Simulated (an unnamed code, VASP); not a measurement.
One calculation of CoSn3, two programs

```
Sn Co
1.0
     4.48757    0.00000    0.00000
     0.00000    4.48757    0.00000
     0.00000    0.00000    4.48757
Sn Co
3 1
Direct
  0.00000 0.50000 0.50000
  0.50000 0.00000 0.50000
  0.50000 0.50000 0.00000
  0.00000 0.00000 0.00000
```

Alike in both runs: functional PBE; k mesh 6 × 6 × 6; occupations gaussian, width 0.1 eV; collinear spin.

The unnamed code relaxed the structure, and its values are those at the end. VASP's run is a single point on that final structure, the one shown.

|  | VASP | unnamed code |
| --- | --- | --- |
| version | VASP 6.6.1 | unnamed code |
| potentials or method | VASP PAW PBE potentials, release 64 (Sn_d, Co), cutoff 520 eV | scalar-relativistic, plane waves, PAW |
| valence electrons in the cell | 51 | 59 |

The unnamed code gave:

```
gap on the k mesh at the Fermi level (eV)                     : none
pressure (GPa)                                                : 0.4
net moment per atom (μB)                                      : 0.40
size of the moment on the site where the two differ most (μB) : 1.64
```

Question: What did VASP give for the same quantities?

Answer: gap on the k mesh at the Fermi level (eV): none; pressure (GPa): 0.3; net moment per atom (μB): 0.40; size of the moment on the site where the two differ most (μB): 1.60.

Site moments also hang on the region over which each program counts them. A gap of «none» marks a metal or a gap that the smearing closes. The functional is the same, so the differences come from potentials, cutoffs and numerics. VASP's potentials hold 51 valence electrons a cell and the unnamed code's 59, so a difference there can come from the potentials and not from the codes.

Time and hardware:

|  | unnamed code | VASP |
| --- | --- | --- |
| wall time | 38 s | not given |
| run on | 1 thread | 1 core |
| processor | Intel Xeon Platinum 8375C (Ice Lake) | Intel Xeon 6975P-C (Granite Rapids) |
| launch command | `dft run input.yaml --threads 1 --pin off --max-ram 2560MiB --backend cpu --events-out ev --progress --plain --runs-dir out` | `mpirun -np 1 vasp_std > vasp.out` |

Each time is that of a single run on a shared host, so it is rough. The unnamed code's time covers its whole relaxation, of 4 steps. The unnamed code was a development build.
